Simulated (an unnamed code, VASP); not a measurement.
**Co: VASP beside the unnamed code**

```
Co
1.0
     2.49304    0.00000    0.00000
    -1.24652    2.15904    0.00000
     0.00000    0.00000   16.00000
Co
1
Direct
  0.00000 0.00000 0.50000
```

Alike in both runs: task single point; functional PBE; k mesh 15 × 15 × 1; occupations fermi-dirac, width 0.1 eV; collinear spin.

|  | VASP | unnamed code |
| --- | --- | --- |
| version | VASP 6.6.1 | unnamed code |
| potentials or method | VASP PAW PBE potentials, release 64 (Co) | scalar-relativistic |
| plane-wave cutoff (eV) | 520 | 1306 |
| valence electrons in the cell | 9 | 17 |

|  | VASP | unnamed code | unnamed code less VASP |
| --- | --- | --- | --- |
| gap on the k mesh at the Fermi level (eV) | none | none | - |
| net moment per atom (μB) | 1.83 | 1.85 | +0.019 |
| size of the moment on the site where the two differ most (μB) | 1.89 | 1.95 | +0.061 |

Site moments also hang on the region over which each program counts them. A gap of «none» marks a metal or a gap that the smearing closes. VASP's potentials hold 9 valence electrons a cell and the unnamed code's 17, so a difference there can come from the potentials and not from the codes.

Run times:

|  | VASP | unnamed code |
| --- | --- | --- |
| wall time | not given | 83 s |
| run on | 1 core | 2 threads |
| processor | virtual AMD Turin | AMD EPYC 7R43 (Zen 3) |
| launch command | `mpirun -np 1 vasp_std > vasp.out` | `dft run input.yaml --threads 2 --pin off --max-ram 6144MiB --backend cpu --events-out ev --progress --plain --runs-dir out` |

Each time is that of a single run on a shared host, so it is rough. A time includes anything else that the run computed. The unnamed code was a development build.
